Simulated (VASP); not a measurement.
# BN in VASP: further runs

The runs below take BN through relaxation of the atoms, single point, with PBE+D3(BJ).

Program: VASP 6.6.1. These are calculated values, not measurements. Logs are shortened: lines on timing, memory, paths and dates and some standing lists are left out, and cuts for length are marked.

## Step 1: The cell of the first run

The cell holds a slab with vacuum, 36 atoms: a = 7.519 Å, b = 7.519 Å, c = 19.308 Å, α = 90.00°, β = 90.00°, γ = 120.00°.

## Step 2: Relaxation of the atoms, PBE+D3(BJ)

INCAR reads:

```
SYSTEM = BN
  ALGO = Normal
  DIPOL = 0.5 0.5 0.500
  EDIFF = 1E-6
  EDIFFG = -0.03
  ENCUT = 520
  GGA = PE
  IBRION = 2
  IDIPOL = 3
  ISIF = 2
  ISMEAR = 0
  IVDW = 12
  LASPH = .TRUE.
  LCHARG = .FALSE.
  LDIPOL = .TRUE.
  LREAL = Auto
  LUSENCCL = .FALSE.
  LWAVE = .FALSE.
  NELM = 100
  NSW = 90
  PREC = Accurate
  SIGMA = 0.05
```

KPOINTS reads:

```
k-points
0
G
  3 3 1
  0 0 0
```

POSCAR reads:

```
BN
1.0
    7.5193143614      0.0000000000      0.0000000000
   -3.7596571807      6.5119172560      0.0000000000
    0.0000000000      0.0000000000     19.3084243717
B N
18 18
Selective dynamics
Direct
    0.2222222222      0.1111111111      0.4143269200  F F F
    0.2222222222      0.4444444444      0.4143269200  F F F
    0.2222222222      0.7777777778      0.4143269200  F F F
    0.5555555556      0.1111111111      0.4143269200  F F F
    0.5555555556      0.4444444444      0.4143269200  F F F
    0.5555555556      0.7777777778      0.4143269200  F F F
    0.8888888889      0.1111111111      0.4143269200  F F F
    0.8888888889      0.4444444444      0.4143269200  F F F
    0.8888888889      0.7777777778      0.4143269200  F F F
    0.1111111111      0.2222222222      0.5856730800  T T T
    0.1111111111      0.5555555556      0.5856730800  T T T
    0.1111111111      0.8888888889      0.5856730800  T T T
    0.4444444444      0.2222222222      0.5856730800  T T T
    0.4444444444      0.5555555556      0.5856730800  T T T
    0.4444444444      0.8888888889      0.5856730800  T T T
    0.7777777778      0.2222222222      0.5856730800  T T T
    0.7777777778      0.5555555556      0.5856730800  T T T
    0.7777777778      0.8888888889      0.5856730800  T T T
    0.1111111111      0.2222222222      0.4143269200  F F F
    0.1111111111      0.5555555556      0.4143269200  F F F
    0.1111111111      0.8888888889      0.4143269200  F F F
    0.4444444444      0.2222222222      0.4143269200  F F F
    0.4444444444      0.5555555556      0.4143269200  F F F
    0.4444444444      0.8888888889      0.4143269200  F F F
    0.7777777778      0.2222222222      0.4143269200  F F F
    0.7777777778      0.5555555556      0.4143269200  F F F
    0.7777777778      0.8888888889      0.4143269200  F F F
    0.2222222222      0.1111111111      0.5856730800  T T T
    0.2222222222      0.4444444444      0.5856730800  T T T
    0.2222222222      0.7777777778      0.5856730800  T T T
    0.5555555556      0.1111111111      0.5856730800  T T T
    0.5555555556      0.4444444444      0.5856730800  T T T
    0.5555555556      0.7777777778      0.5856730800  T T T
    0.8888888889      0.1111111111      0.5856730800  T T T
    0.8888888889      0.4444444444      0.5856730800  T T T
    0.8888888889      0.7777777778      0.5856730800  T T T
```

Potentials or basis: VASP PAW PBE potentials, release 64 (B, N).

Run with:

```bash
$ cat potpaw_PBE.64/B/POTCAR potpaw_PBE.64/N/POTCAR > POTCAR
$ mpirun -np 1 vasp_std > vasp.out
```

OUTCAR:

```text
SYSTEM = BN
   EDIFF = 1E-6
   EDIFFG = -0.03
   ENCUT = 520
   GGA = PE
   IBRION = 2
   ISIF = 2
   ISMEAR = 0
   IVDW = 12
   LASPH = .TRUE.
   LREAL = Auto
   NELM = 100
   NSW = 90
   PREC = Accurate
 IVDW          = 12

 ion  position               nearest neighbor table
   1  0.222  0.111  0.414-  21 1.45  22 1.45  19 1.45
   2  0.222  0.444  0.414-  19 1.45  23 1.45  20 1.45
   3  0.222  0.778  0.414-  20 1.45  24 1.45  21 1.45
   4  0.556  0.111  0.414-  24 1.45  25 1.45  22 1.45
   5  0.556  0.444  0.414-  22 1.45  26 1.45  23 1.45
   6  0.556  0.778  0.414-  23 1.45  27 1.45  24 1.45
[... 37 lines left out ...]
 A1 = (   7.5193143614,   0.0000000000,   0.0000000000)
 A2 = (  -3.7596571807,   6.5119172560,   0.0000000000)
 A3 = (   0.0000000000,   0.0000000000,  19.3084243717)

Analysis of symmetry for initial positions (statically):
=====================================================================
 Subroutine PRICEL returns following result:

  LATTYP: Found a hexagonal cell.
 ALAT       =     2.5064381202
 C/A-ratio  =     7.7035312446
[... 12 lines left out ...]
 Subroutine GETGRP returns: Found 12 space group operations
 (whereof 12 operations were pure point group operations)
 out of a pool of 24 trial point group operations.

The static configuration has the point symmetry D_3d.

Analysis of symmetry for dynamics (positions and initial velocities):
=====================================================================
 Subroutine PRICEL returns following result:

  LATTYP: Found a hexagonal cell.
 ALAT       =     2.5064381202
 C/A-ratio  =     7.7035312446
[... 12 lines left out ...]
 Subroutine GETGRP returns: Found 12 space group operations
 (whereof 12 operations were pure point group operations)
 out of a pool of 24 trial point group operations.

The dynamic configuration has the point symmetry D_3d.

Analysis of constrained symmetry for selective dynamics:
=====================================================================
 Subroutine PRICEL returns following result:

  LATTYP: Found a hexagonal cell.
 ALAT       =     2.5064381202
 C/A-ratio  =     7.7035312446
[... 12 lines left out ...]
 Subroutine GETGRP returns: Found  6 space group operations
 (whereof  6 operations were pure point group operations)
 out of a pool of 24 trial point group operations.

The constrained configuration has the point symmetry C_3v.

 Subroutine INISYM returns: Found  6 space group operations
 (whereof  6 operations are pure point group operations),
 and found     9 'primitive' translations

----------------------------------------------------------------------------------------

                                     Primitive cell

  volume of cell :     105.0489

  direct lattice vectors                    reciprocal lattice vectors
     2.506438120  0.000000000  0.000000000     0.398972547  0.230346907 -0.000000000
    -1.253219060  2.170639085  0.000000000     0.000000000  0.460693814  0.000000000
     0.000000000  0.000000000 19.308424372     0.000000000 -0.000000000  0.051790865

  length of vectors
     2.506438120  2.506438120 19.308424372     0.460693814  0.460693814  0.051790865

  position of ions in fractional coordinates (direct lattice)
     0.666666667  0.333333333  0.414326920
     0.333333333  0.666666667  0.585673080
     0.333333333  0.666666667  0.414326920
     0.666666667  0.333333333  0.585673080

  ion indices of the primitive-cell ions
   primitive index   ion index
                 1           1
                 2          10
                 3          19
                 4          28

----------------------------------------------------------------------------------------

 KPOINTS: k-points

Automatic generation of k-mesh.
[... 66 lines left out ...]
  Fermi-wavevector in a.u.,A,eV,Ry     =   0.874281  1.652151 10.399847  0.764367
  Thomas-Fermi vector in A             =   1.993790
   LORBIT       =      0    0 simple, 1 ext, 2 COOP (PROOUT), +10 PAW based schemes
   GGA     = PE    functional components
   LHFCALC =     F    Hartree Fock is set to
   AEXX    =    0.0000 exact exchange contribution
   IVDW    =    12    specifies the selected vdW correction
   LEPSILON=     F    determine dielectric tensor
   LRPA    =     F    only Hartree local field effects (RPA)
 conjugate gradient relaxation of ions
 non-spin polarized calculation
 Gauss-broadening in eV      SIGMA  =   0.05
  energy-cutoff  :      520.00
  volume of cell :      945.44
 maximum number of plane-waves:     25494
 NGX is ok and might be reduce to    56

 dipolmoment           0.000000      0.000000     -0.000001 electrons x Angstroem

--------------------------------------- Ionic step        1  -------------------------------------------

 number of electron     144.0000006 magnetization

 Free energy of the ion-electron system (eV)
  ---------------------------------------------------
  ext. energy  EPLUGINS =         0.00000000
  ---------------------------------------------------
  free energy    TOTEN  =      -316.59446664 eV

  energy without entropy =     -316.59446664  energy(sigma->0) =     -316.59446664

------------------------ aborting loop because EDIFF is reached ----------------------------------------

 Edisp (eV)   -3.83732

 E8    (eV) :    -1.1835

  FORCE on cell =-STRESS in cart. coord.  units (eV):
  Direction    XX          YY          ZZ          XY          YZ          ZX
  --------------------------------------------------------------------------------------
  -------------------------------------------------------------------------------------
  Total       1.44895     1.44895     0.07156    -0.00000    -0.00000     0.00000
  in kB       2.45544     2.45544     0.12127    -0.00000    -0.00000     0.00000
  external pressure =        1.68 kB  Pullay stress =        0.00 kB

 VOLUME and BASIS-vectors are now :
 -----------------------------------------------------------------------------
  energy-cutoff  :      520.00
  volume of cell :      945.44
      direct lattice vectors                 reciprocal lattice vectors
     7.519314361  0.000000000  0.000000000     0.132990849  0.076782302 -0.000000000
    -3.759657181  6.511917256  0.000000000     0.000000000  0.153564605  0.000000000
     0.000000000  0.000000000 19.308424372     0.000000000 -0.000000000  0.051790865

 POSITION                                       TOTAL-FORCE (eV/Angst)
 -----------------------------------------------------------------------------------
      1.25322      0.72355      8.00000        -0.000000      0.000000      0.016923
      0.00000      2.89419      8.00000        -0.000000      0.000000      0.016923
     -1.25322      5.06482      8.00000        -0.000000      0.000000      0.016923
      3.75966      0.72355      8.00000        -0.000000      0.000000      0.016923
      2.50644      2.89419      8.00000        -0.000000      0.000000      0.016923
      1.25322      5.06482      8.00000        -0.000000      0.000000      0.016923
[... 28 lines left out ...]
      5.01288      2.89419     11.30842         0.000000      0.000000      0.031614
      3.75966      5.06482     11.30842         0.000000      0.000000      0.031614
 -----------------------------------------------------------------------------------
    total drift:                                0.000000     -0.000000     -0.000002

  FREE ENERGIE OF THE ION-ELECTRON SYSTEM (eV)
  ---------------------------------------------------
  free  energy   TOTEN  =      -320.4317817797 eV

  energy  without entropy=     -320.4317817797  energy(sigma->0) =     -320.43178178

--------------------------------------- Ionic step        2  -------------------------------------------

 number of electron     144.0000005 magnetization

 dipolmoment           0.000000      0.000000      0.005363 electrons x Angstroem

 Free energy of the ion-electron system (eV)
  ---------------------------------------------------
  ext. energy  EPLUGINS =         0.00000000
  ---------------------------------------------------
  free energy    TOTEN  =      -316.59484422 eV

  energy without entropy =     -316.59484422  energy(sigma->0) =     -316.59484422

 E-fermi :  -2.7892     XC(G=0):  -3.8989

 val. band max:       -3.0687613674   @ k =   0.0000   0.0000   0.0000
 cond. band min:       1.4954332063   @ k =   0.3333   0.3333   0.0000
 fundamental gap:      4.5641945737
 Fermi energy:        -2.7892208684

 k-point     1 :       0.0000    0.0000    0.0000
  band No.  band energies     occupation
      1     -20.7739      2.00000
      2     -20.6217      2.00000
      3     -18.8126      2.00000
      4     -18.8126      2.00000
      5     -18.8126      2.00000
      6     -18.8126      2.00000
[... 250 lines left out ...]
     83       3.3097      0.00000
     84       3.3097      0.00000
 [bands above 84 left out]

------------------------ aborting loop because EDIFF is reached ----------------------------------------

 vacuum level on the upper side and lower side of the slab       (xc-potential included)        -0.095        -0.116

 Edisp (eV)   -3.83714

 E8    (eV) :    -1.1835

  FORCE on cell =-STRESS in cart. coord.  units (eV):
  Direction    XX          YY          ZZ          XY          YZ          ZX
  --------------------------------------------------------------------------------------
  -------------------------------------------------------------------------------------
  Total       1.44894     1.44894     0.06472     0.00000     0.00000     0.00000
  in kB       2.45543     2.45543     0.10967     0.00000     0.00000     0.00000
  external pressure =        1.67 kB  Pullay stress =        0.00 kB

 VOLUME and BASIS-vectors are now :
 -----------------------------------------------------------------------------
  energy-cutoff  :      520.00
  volume of cell :      945.44
      direct lattice vectors                 reciprocal lattice vectors
     7.519314361  0.000000000  0.000000000     0.132990849  0.076782302 -0.000000000
    -3.759657181  6.511917256  0.000000000     0.000000000  0.153564605  0.000000000
     0.000000000  0.000000000 19.308424372     0.000000000 -0.000000000  0.051790865

 POSITION                                       TOTAL-FORCE (eV/Angst)
 -----------------------------------------------------------------------------------
      1.25322      0.72355      8.00000        -0.000000     -0.000000      0.017229
      0.00000      2.89419      8.00000        -0.000000     -0.000000      0.017229
     -1.25322      5.06482      8.00000        -0.000000      0.000000      0.017229
      3.75966      0.72355      8.00000        -0.000000     -0.000000      0.017229
      2.50644      2.89419      8.00000        -0.000000     -0.000000      0.017229
      1.25322      5.06482      8.00000        -0.000000      0.000000      0.017229
[... 28 lines left out ...]
      5.01288      2.89419     11.30995         0.000000     -0.000000     -0.002344
      3.75966      5.06482     11.30995         0.000000     -0.000000     -0.002344
 -----------------------------------------------------------------------------------
    total drift:                               -0.000000      0.000000     -0.000715

  FREE ENERGIE OF THE ION-ELECTRON SYSTEM (eV)
  ---------------------------------------------------
  free  energy   TOTEN  =      -320.4319824295 eV

  energy  without entropy=     -320.4319824295  energy(sigma->0) =     -320.43198243

 reached required accuracy - stopping structural energy minimisation

 vacuum level on the upper side and lower side of the slab         2.709         2.684
```

It took 1.7 min on 1 × NVIDIA H100 80GB with 1 thread of Intel Xeon Platinum 8481C at 2.70GHz (Sapphire Rapids), shared host; peak memory 1.7 GiB.

Results:

```yaml
Free_energy: -320.4320 eV
Energy_gained_by_relaxing: 0.0 meV/atom
Ionic_steps: 2
Band_gap_on_the_k_mesh: 4.56 eV
Dispersion_energy_per_atom: -0.107 eV
```

The path:
```csv
step,energy change (eV),largest force on free atoms (eV/Å),pressure (GPa)
1,0.0000,0.0316,0.17
2,-0.0002,0.0167,0.17
```

Final structure:
```yaml
crystal:
  lattice:
    - [7.51931, 0.00000, 0.00000]
    - [-3.75966, 6.51192, 0.00000]
    - [0.00000, 0.00000, 19.30842]
  atoms:
    - { symbol: B, position: [0.22222, 0.11111, 0.41433] }
    - { symbol: B, position: [0.22222, 0.44444, 0.41433] }
    - { symbol: B, position: [0.22222, 0.77778, 0.41433] }
    - { symbol: B, position: [0.55556, 0.11111, 0.41433] }
    - { symbol: B, position: [0.55556, 0.44444, 0.41433] }
    - { symbol: B, position: [0.55556, 0.77778, 0.41433] }
    - { symbol: B, position: [0.88889, 0.11111, 0.41433] }
    - { symbol: B, position: [0.88889, 0.44444, 0.41433] }
    - { symbol: B, position: [0.88889, 0.77778, 0.41433] }
    - { symbol: B, position: [0.11111, 0.22222, 0.58563] }
    - { symbol: B, position: [0.11111, 0.55556, 0.58563] }
    - { symbol: B, position: [0.11111, 0.88889, 0.58563] }
    - { symbol: B, position: [0.44444, 0.22222, 0.58563] }
    - { symbol: B, position: [0.44444, 0.55556, 0.58563] }
    - { symbol: B, position: [0.44444, 0.88889, 0.58563] }
    - { symbol: B, position: [0.77778, 0.22222, 0.58563] }
    - { symbol: B, position: [0.77778, 0.55556, 0.58563] }
    - { symbol: B, position: [0.77778, 0.88889, 0.58563] }
    - { symbol: N, position: [0.11111, 0.22222, 0.41433] }
    - { symbol: N, position: [0.11111, 0.55556, 0.41433] }
    - { symbol: N, position: [0.11111, 0.88889, 0.41433] }
    - { symbol: N, position: [0.44444, 0.22222, 0.41433] }
    - { symbol: N, position: [0.44444, 0.55556, 0.41433] }
    - { symbol: N, position: [0.44444, 0.88889, 0.41433] }
    - { symbol: N, position: [0.77778, 0.22222, 0.41433] }
    - { symbol: N, position: [0.77778, 0.55556, 0.41433] }
    - { symbol: N, position: [0.77778, 0.88889, 0.41433] }
    - { symbol: N, position: [0.22222, 0.11111, 0.58575] }
    - { symbol: N, position: [0.22222, 0.44444, 0.58575] }
    - { symbol: N, position: [0.22222, 0.77778, 0.58575] }
    - { symbol: N, position: [0.55556, 0.11111, 0.58575] }
    - { symbol: N, position: [0.55556, 0.44444, 0.58575] }
    - { symbol: N, position: [0.55556, 0.77778, 0.58575] }
    - { symbol: N, position: [0.88889, 0.11111, 0.58575] }
    - { symbol: N, position: [0.88889, 0.44444, 0.58575] }
    - { symbol: N, position: [0.88889, 0.77778, 0.58575] }
```

Levels at points of the mesh, in eV from the valence-band top:
```tsv
k point	band 70	band 71	band 72	band 73	band 74	band 75
(0.00, 0.00, 0.00)	-0.01	0.00	0.00	4.72	4.72	4.74
```

## Step 3: Single point, PBE+D3(BJ)

This run uses another cell than the first one.

INCAR reads:

```
PREC = Accurate
ENCUT = 520
EDIFF = 1E-6
ISMEAR = 0
SIGMA = 0.05
LREAL = Auto
LASPH = T
NELM = 120
ALGO = Normal
ISIF = 2
LWAVE = F
LCHARG = T
LDIPOL = T
IDIPOL = 3
DIPOL = 0.5 0.5 0.390
GGA = PE
IVDW = 12
LELF = T
LVHAR = T
LVACPOTAV = T
NBANDS = 96
GGA_COMPAT = F
NELMDL = -8
```

KPOINTS reads:

```
regular mesh
0
Gamma
  3 3 1
```

POSCAR reads:

```
BN
1.0
    7.5193143265      0.0000000000      0.0000000000
   -3.7596571633      6.5119172258      0.0000000000
    0.0000000000      0.0000000000     24.8030245264
B N
18 18
Direct
    0.2222222222      0.1111111111      0.3225413091
    0.2222222222      0.4444444444      0.3225413091
    0.2222222222      0.7777777778      0.3225413091
    0.5555555556      0.1111111111      0.3225413091
    0.5555555556      0.4444444444      0.3225413091
    0.5555555556      0.7777777778      0.3225413091
    0.8888888889      0.1111111111      0.3225413091
    0.8888888889      0.4444444444      0.3225413091
    0.8888888889      0.7777777778      0.3225413091
    0.1070483264      0.2250006105      0.4572068320
    0.1069710127      0.5583863541      0.4573310587
    0.1070822118      0.8917270466      0.4573566825
    0.4403654814      0.2249187287      0.4573006147
    0.4403187696      0.5585067319      0.4568932971
    0.4404172301      0.8918450406      0.4571984455
    0.7737169991      0.2250971425      0.4575878602
    0.7738688902      0.5584328362      0.4574649090
    0.7738042532      0.8917537731      0.4572307984
    0.1111111111      0.2222222222      0.3225413091
    0.1111111111      0.5555555556      0.3225413091
    0.1111111111      0.8888888889      0.3225413091
    0.4444444444      0.2222222222      0.3225413091
    0.4444444444      0.5555555556      0.3225413091
    0.4444444444      0.8888888889      0.3225413091
    0.7777777778      0.2222222222      0.3225413091
    0.7777777778      0.5555555556      0.3225413091
    0.7777777778      0.8888888889      0.3225413091
    0.2182126721      0.1139275221      0.4571255882
    0.2181718769      0.4473046962      0.4570238658
    0.2181926342      0.7806223845      0.4575216180
    0.5515131454      0.1139629090      0.4573510742
    0.5513964631      0.4473765022      0.4574884312
    0.5515034072      0.7806499025      0.4568613983
    0.8848679112      0.1139413574      0.4576193061
    0.8848462421      0.4472964808      0.4574967201
    0.8848563718      0.7805899186      0.4573810391
```

Potentials or basis: VASP PAW PBE potentials, release 64 (B, N).

Run with:

```bash
$ cat potpaw_PBE.64/B/POTCAR potpaw_PBE.64/N/POTCAR > POTCAR
$ mpirun -np 1 vasp_std > vasp.out
```

Wall time 52 min (1 thread of Intel Xeon 8259CL, shared host); peak memory 1.3 GiB.

The run converged. Its results:

```
Free energy                : -320.4298 eV
Largest force              : 0.083 eV/Å
Band gap on the k mesh     : 4.55 eV
Dispersion energy per atom : -0.106 eV
```

Forces on the atoms (eV/Å):
```
B   -0.001  0.000  0.022
B   -0.001  0.000  0.021
B    0.000  0.000  0.019
B    0.000  0.000  0.020
B    0.000  0.000  0.019
B   -0.001  0.001  0.022
B    0.000  0.000  0.019
B    0.000  0.000  0.020
B    0.000  0.001  0.021
B    0.009  0.029  0.001
B    0.043  0.003 -0.014
B   -0.001 -0.001 -0.015
B   -0.023  0.078 -0.011
B    0.027 -0.018  0.051
B    0.020 -0.038 -0.012
B    0.019 -0.013 -0.054
B   -0.079 -0.020 -0.018
B   -0.023 -0.019 -0.002
N   -0.002  0.000 -0.026
N   -0.002  0.001 -0.025
N   -0.001  0.000 -0.025
N   -0.001  0.001 -0.025
N   -0.001  0.000 -0.026
N   -0.002  0.001 -0.026
N   -0.001  0.001 -0.024
N   -0.001  0.001 -0.024
N   -0.001  0.001 -0.025
N   -0.013 -0.010  0.031
N   -0.028 -0.015  0.016
N   -0.007  0.002 -0.010
N    0.013  0.008  0.035
N    0.064 -0.031 -0.027
N    0.001  0.030  0.032
N   -0.014  0.008 -0.008
N   -0.001 -0.013  0.033
N    0.009  0.015  0.012
```

Levels at points of the mesh, in eV from the valence-band top:
```csv
k point,band 70,band 71,band 72,band 73,band 74,band 75
"(0.00, 0.00, 0.00)",-0.02,0.00,0.00,4.70,4.70,4.74
```
